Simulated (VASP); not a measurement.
Crystal: AlB3P4.

```
Al B P
1.0
     4.79768    0.00000    0.00000
     0.00000    4.79768    0.00000
     0.00000    0.00000    4.79768
Al B P
1 3 4
Direct
  0.00000 0.00000 0.00000
  0.00000 0.50000 0.50000
  0.50000 0.50000 0.00000
  0.50000 0.00000 0.50000
  0.25268 0.74732 0.74732
  0.74732 0.74732 0.25268
  0.74732 0.25268 0.74732
  0.25268 0.25268 0.25268
```

The cell was generated, and may not be a known phase.

```yaml
Program: VASP 6.6.1
Task: relaxation of cell and atoms
Functional: PBE
Potentials_or_basis: VASP PAW PBE potentials, release 64 (Al, B, P)
Cutoff: 500 eV
k_mesh: 4 × 4 × 4
Occupations: gaussian, width 0.2 eV
Spin: no spin polarisation
```

At the start: pressure 5.6 GPa; volume 13.80 Å³/atom.

Question: Where does the relaxation end?

Answer: Over 6 steps the energy falls by 142.4 meV/atom and the volume is 13.94 Å³/atom (+1.0 %); space group P-43m (No. 215, to 0.1 Å) before and after.

Step by step:
```
step  energy change (eV)  largest force (eV/Å)  pressure (GPa)  volume (Å³)
   1              0.0000                4.4606            5.55       110.43
   2             -0.5611                2.2278           -7.38       118.26
   3             -1.1015                0.1431           -3.43       114.79
   4             -1.1016                0.2151           -3.30       114.70
   5             -1.1346                0.0735            1.27       110.44
   6             -1.1394                0.0045            0.01       111.54
```

Final structure:
```yaml
crystal:
  lattice:
    - [4.81363, 0.00000, 0.00000]
    - [0.00000, 4.81363, 0.00000]
    - [0.00000, 0.00000, 4.81363]
  atoms:
    - { symbol: Al, position: [0.00000, 0.00000, 0.00000] }
    - { symbol: B, position: [0.00000, 0.50000, 0.50000] }
    - { symbol: B, position: [0.50000, 0.50000, 0.00000] }
    - { symbol: B, position: [0.50000, 0.00000, 0.50000] }
    - { symbol: P, position: [0.26840, 0.73160, 0.73160] }
    - { symbol: P, position: [0.73160, 0.73160, 0.26840] }
    - { symbol: P, position: [0.73160, 0.26840, 0.73160] }
    - { symbol: P, position: [0.26840, 0.26840, 0.26840] }
```

Timing: the PBE cell relaxation behind this (8 atoms in its input) took 2.1 min on one MPI rank of Intel Xeon 8481C. Launch command: `mpirun -np 1 vasp_std > vasp.out`. The host was shared, so the time is rough.
